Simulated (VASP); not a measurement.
InP: single point with r2SCAN

InP:

```
CELL_PARAMETERS angstrom
0.01832 2.93050 2.93050
2.93050 0.01832 2.93050
2.94882 2.94882 0.00000
ATOMIC_POSITIONS crystal
In 0.00000 0.00000 0.00000
P 0.75000 0.75000 0.75000
```

This cell differs from its parent crystal: strain +0.0125 x Voigt [0, 0, 0, 0, 0, 1].

```json
{
 "Program": "VASP 6.6.1",
 "Task": "single point",
 "Functional": "r2SCAN",
 "Potentials or basis": "VASP PAW PBE potentials, release 64 (In_d, P)",
 "Cutoff": "520 eV",
 "k mesh": "8 × 8 × 8",
 "Occupations": "gaussian, width 0.05 eV",
 "Spin": "no spin polarisation",
 "Dipole correction": "no",
 "Further INCAR settings": "ALGO = Normal; EDIFF = 1e-06; NBANDS = 16"
}
```

```
Pressure               : 1.6 GPa
Largest force          : 0.106 eV/Å
Band gap on the k mesh : 1.15 eV, direct
```

Forces on the atoms (eV/Å):
```
In   0.000  0.000 -0.106
P    0.000  0.000  0.106
```

Stress tensor (GPa, compression positive):
```
 1.60 -0.94  0.00
-0.94  1.60  0.00
 0.00  0.00  1.59
```

Levels at points of the mesh, in eV from the valence-band top:
```
           k point  band 6  band 7  band 8  band 9  band 10  band 11  band 12  band 13
(0.00, 0.00, 0.00)  -12.02   -0.04   -0.02    0.00     1.15     4.34     4.43     4.51
(0.50, 0.00, 0.00)  -10.18   -5.91   -1.05   -1.05     1.80     5.08     5.16     7.53
(0.50, 0.50, 0.00)   -9.54   -5.90   -2.49   -2.37     1.98     2.54     9.87    10.30
(0.00, 0.00, 0.50)  -10.24   -5.90   -1.00   -1.00     1.89     5.12     5.21     7.54
(0.50, 0.00, 0.50)   -9.53   -5.90   -2.43   -2.43     1.99     2.53     9.84    10.29
```

Run time: 2.4 min on 1 thread of Intel(R) Xeon(R) Platinum 8259CL CPU @ 2.50GHz (Skylake/Cascade Lake), on a shared host, peak memory 0.23 GiB.

Caveat: the cell differs from its parent crystal (strain +0.0125 x Voigt [0, 0, 0, 0, 0, 1]); the PAW data sets were made with another functional, which shifts forces and pressure a little; spin-orbit coupling is left out, which moves the levels of the heavy elements.
